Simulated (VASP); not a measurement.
System: Mg33S31 (a cell with a defect).

```
S Mg
1.0
    10.36396    0.00000    0.00000
     0.00000   10.36396    0.00000
     0.00000    0.00000   10.36396
S Mg
31 33
Direct
  0.24964 0.99945 0.00025
  0.25002 0.99966 0.50009
  0.24962 0.49936 0.99839
  0.74971 0.99961 0.00032
  0.74980 0.99982 0.50041
  0.74940 0.49968 0.00055
  0.75134 0.49991 0.50032
  0.99784 0.24796 0.99554
  0.98786 0.23787 0.49556
  0.00124 0.74804 0.00033
  0.00905 0.74072 0.50039
  0.49815 0.25124 0.00038
  0.49031 0.25946 0.50045
  0.50117 0.75129 0.00528
  0.51154 0.76167 0.50514
  0.99797 0.99476 0.24876
  0.00130 0.99953 0.74862
  0.98754 0.49470 0.23829
  0.00847 0.49963 0.74151
  0.49810 0.99961 0.25199
  0.50137 0.00451 0.75200
  0.48987 0.49962 0.26006
  0.51162 0.50445 0.76245
  0.24477 0.23736 0.23814
  0.24957 0.25831 0.74111
  0.24953 0.73984 0.25955
  0.25454 0.76150 0.76225
  0.74476 0.24802 0.24893
  0.74967 0.25126 0.74870
  0.74967 0.74805 0.25201
  0.75437 0.75122 0.75200
  0.25393 0.49975 0.49579
  0.99974 0.99801 0.99842
  0.99769 0.99239 0.49836
  0.99712 0.49798 0.99258
  0.98748 0.48440 0.48531
  0.49999 0.00161 0.00236
  0.50249 0.00726 0.50237
  0.50169 0.50170 0.00805
  0.51662 0.51567 0.51702
  0.24807 0.24699 0.99259
  0.23351 0.23503 0.48524
  0.25132 0.75189 0.00761
  0.26444 0.76411 0.51667
  0.74836 0.24947 0.99901
  0.74255 0.24782 0.49877
  0.75125 0.74989 0.00195
  0.75712 0.75236 0.50223
  0.24797 0.99159 0.24805
  0.25190 0.00696 0.75271
  0.23310 0.48329 0.23294
  0.26496 0.51512 0.76198
  0.74830 0.99818 0.25038
  0.75166 0.00134 0.75050
  0.74190 0.49799 0.24807
  0.75708 0.50124 0.75308
  0.99509 0.24476 0.24544
  0.00017 0.24985 0.74539
  0.99971 0.74431 0.25035
  0.00460 0.74923 0.74988
  0.49467 0.24990 0.25081
  0.49959 0.25471 0.75028
  0.49928 0.74954 0.25546
  0.50466 0.75464 0.75516
```

Base run:

| Property | Result |
| --- | --- |
| Program | VASP 6.6.1 |
| Functional | PBEsol |
| Potentials or basis | VASP PAW PBE potentials, release 64 (S, Mg) |
| Cutoff | 520 eV |
| k mesh | 1 × 1 × 1, shifted |
| Occupations | fermi-dirac, width 0.05 eV |
| Spin | no spin polarisation |

Its results: band gap on the k mesh 0.42 eV; pressure 1.0 GPa; largest force 0.034 eV/Å.

Problem. The run is repeated on the same cell with these changes: cutoff from 520 eV to 400 eV; further incar settings from LREAL = Auto; ALGO = Normal; EDIFF = 1e-06; NBANDS = 164; ISYM = 0 to LREAL = Auto; ALGO = Normal; EDIFF = 1e-06; NBANDS = 164; ISYM = -1. What comes out?

Solution. Band gap on the k mesh 0.87 eV; pressure 1.0 GPa; largest force 0.043 eV/Å.

Caveats: the PAW data sets were made with another functional, which shifts forces and pressure a little.

A k mesh can miss the band edges.

Cost: of two timed runs behind this (PBEsol single point; inputs of 64 atoms), the shorter needed 7.4 min of wall time and the longer 41 min, on one MPI rank of Intel Xeon Platinum 8375C (Ice Lake) or virtual AMD Turin. Launch command: `mpirun -np 1 vasp_std > vasp.out`. The hosts were shared with other jobs.
